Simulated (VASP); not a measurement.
**BN: single point with PBEsol**

BN:

```
B N
1.0
     0.02106    1.79657    1.79657
     1.79657    0.02106    1.79657
     1.79657    1.79657    0.02106
B N
1 1
Cartesian
  0.0007 0.0007 0.0007
  0.9028 0.9028 0.9028
```

| Quantity | Value |
| --- | --- |
| Program | VASP 6.6.1 |
| Task | single point |
| Functional | PBEsol |
| Potentials or basis | VASP PAW PBE potentials, release 64 (B, N) |
| Cutoff | 600 eV |
| k mesh | 9 × 9 × 9 |
| Occupations | gaussian, width 0.01 eV |
| Spin | no spin polarisation |

The pressure is 12.0 GPa and the largest force is 0.005 eV/Å. The band gap on the k mesh is 4.43 eV (least direct gap 8.51 eV).

Forces on the atoms (eV/Å):
```
B    0.003  0.003  0.003
N   -0.003 -0.003 -0.003
```

Stress tensor (GPa, compression positive):
```
12.01 -5.74 -5.74
-5.74 12.01 -5.74
-5.74 -5.74 12.01
```

Levels at points of the mesh, in eV from the valence-band top:
```
           k point  band 2  band 3  band 4  band 5  band 6  band 7
(0.00, 0.00, 0.00)   -0.13    0.00    0.00    8.51    9.04    9.04
```

Run time: 19 s on 1 thread of AMD EPYC 7R43 64-Core Processor (Zen 3), with other jobs on the host, peak memory 0.08 GiB.

Caveat: the cell stands under pressure; the PAW data sets were made with another functional, which shifts forces and pressure a little. A k mesh can miss the band edges.
